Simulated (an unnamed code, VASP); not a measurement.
Ga3B: VASP beside the unnamed code

File INCAR:

```
  ALGO = Fast
  EDIFF = 1E-6
  EDIFFG = -0.04
  ENCUT = 600
  GGA = PE
  IBRION = 2
  ISIF = 3
  ISMEAR = 0
  LASPH = True
  LCHARG = False
  LREAL = False
  LWAVE = False
  NELM = 80
  NSW = 90
  PREC = Accurate
  SIGMA = 0.1
```

KPOINTS

```
k-points
0
Gamma
  4 4 4
```

The input POSCAR:

```
Ga3B
1.0
    3.9455205800      0.0000000000      0.0000000000
    0.0000000000      3.9455205800      0.0000000000
    0.0000000000      0.0000000000      3.9455205800
Ga B
3 1
Direct
    0.5000000000      0.0000000000      0.0000000000
    0.0000000000      0.5000000000      0.0000000000
    0.0000000000      0.0000000000      0.5000000000
    0.0000000000      0.0000000000      0.0000000000
```

Input for the unnamed code:

```yaml
crystal:
  lattice:
    - [3.94552058, 0.0, 0.0]
    - [0.0, 3.94552058, 0.0]
    - [0.0, 0.0, 3.94552058]
  atoms:
    - { symbol: Ga, position: [0.5, 0.0, 0.0] }
    - { symbol: Ga, position: [0.0, 0.5, 0.0] }
    - { symbol: Ga, position: [0.0, 0.0, 0.5] }
    - { symbol: B, position: [0.0, 0.0, 0.0] }
basis:
  ecutwfc: 420
kpoints:
  mp_grid: { grid: [4, 4, 4] }
hamiltonian:
  xc: pbe
scf:
  occupations: { method: gaussian, width: 0.1 }
  lower_state_search: "off"
output:
  forces: true
  stress: true
  eigenvalues: true
relax:
  adjacent_minimum: "off"
  f_tol: 0.04
  max_steps: 70
  cell: { stress_tol: 0.4 }
```

Alike in both runs: task relaxation of cell and atoms; functional PBE; k mesh 4 × 4 × 4; occupations gaussian, width 0.1 eV; no spin polarisation.

|  | VASP | unnamed code |
| --- | --- | --- |
| version | VASP 6.6.1 | unnamed code |
| potentials or method | VASP PAW PBE potentials, release 64 (Ga_d, B), cutoff 600 eV | scalar-relativistic, plane waves, PAW |
| valence electrons in the cell | 42 | 42 |

The unnamed code gave:

- gap on the k mesh at the Fermi level, each at its own relaxed structure (eV): none
- relaxed volume (Å³/atom): 20.02
- relaxed cell length with the largest relative difference (Å): 4.311

**Question.** What did VASP give for the same quantities?

**Answer.** gap on the k mesh at the Fermi level, each at its own relaxed structure (eV): none; relaxed volume (Å³/atom): 20.14; relaxed cell length with the largest relative difference (Å): 4.319.

A gap of «none» marks a metal or a gap that the smearing closes.

The k mesh is coarse, so the values compare programs but aren't converged. Noted on VASP's run: the volume moved by over 15 %.

Run times:

- unnamed code: 6.4 s of wall time on 1 thread of an Arm Neoverse V2, started by `dft run input.yaml --threads 1 --pin off --max-ram 2048MiB --backend cpu --events-out ev --progress --plain --runs-dir out`.

Each run was timed once on a host shared with other jobs, which can slow it. The unnamed code's time covers its whole relaxation, of 5 steps. The unnamed code was a development build. These times show the scale of the cost.
